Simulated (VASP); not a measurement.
**Zr3MoSeS (an interface model): single point with PBEsol+D3(BJ)**

System: Zr3MoSeS (an interface model).

```
CELL_PARAMETERS angstrom
3.17561 0.00000 0.00000
-1.58780 2.75016 0.00000
0.00000 0.00000 25.12912
ATOMIC_POSITIONS crystal
Zr 0.33333 0.66667 0.27856
Zr 0.66667 0.33333 0.37316
Zr 0.33333 0.66667 0.47541
S 0.66667 0.33333 0.54484
Mo 0.33333 0.66667 0.60995
Se 0.66667 0.33333 0.67722
```

| Item | Value |
| --- | --- |
| Program | VASP 6.6.1 |
| Task | single point |
| Functional | PBEsol |
| Dispersion | D3(BJ) |
| Potentials or basis | VASP PAW PBE potentials, release 64 (Zr_sv, S, Mo_sv, Se) |
| Cutoff | 400 eV |
| k mesh | 12 × 12 × 1 |
| Occupations | methfessel-paxton, width 0.1 eV |
| Spin | no spin polarisation |

```yaml
Largest_force: 0.047 eV/Å
Band_gap_on_the_k_mesh: zero (bands 31 and 32 overlap by 0.88 eV)
Dispersion_energy_per_atom: -0.449 eV
```

Forces in eV/Å, atoms in the order of the input:
```
Zr   0.000  0.000 -0.010
Zr   0.000  0.000  0.000
Zr   0.000  0.000 -0.026
S    0.000  0.000 -0.009
Mo   0.000  0.000 -0.002
Se   0.000  0.000  0.047
```

Levels at points of the mesh, in eV from the Fermi level:
```csv
k point,band 29,band 30,band 31,band 32,band 33,band 34
"(0.00, 0.00, 0.00)",-0.39,-0.39,-0.06,0.67,0.81,0.81
"(0.50, 0.00, 0.00)",-1.58,-0.61,0.48,0.85,1.22,1.22
```

It took 6.1 min on 1 thread of Intel Xeon 8481C, on a shared host, peak memory 0.36 GiB.

Caveat: the PAW data sets were made with another functional, which shifts forces and pressure a little.
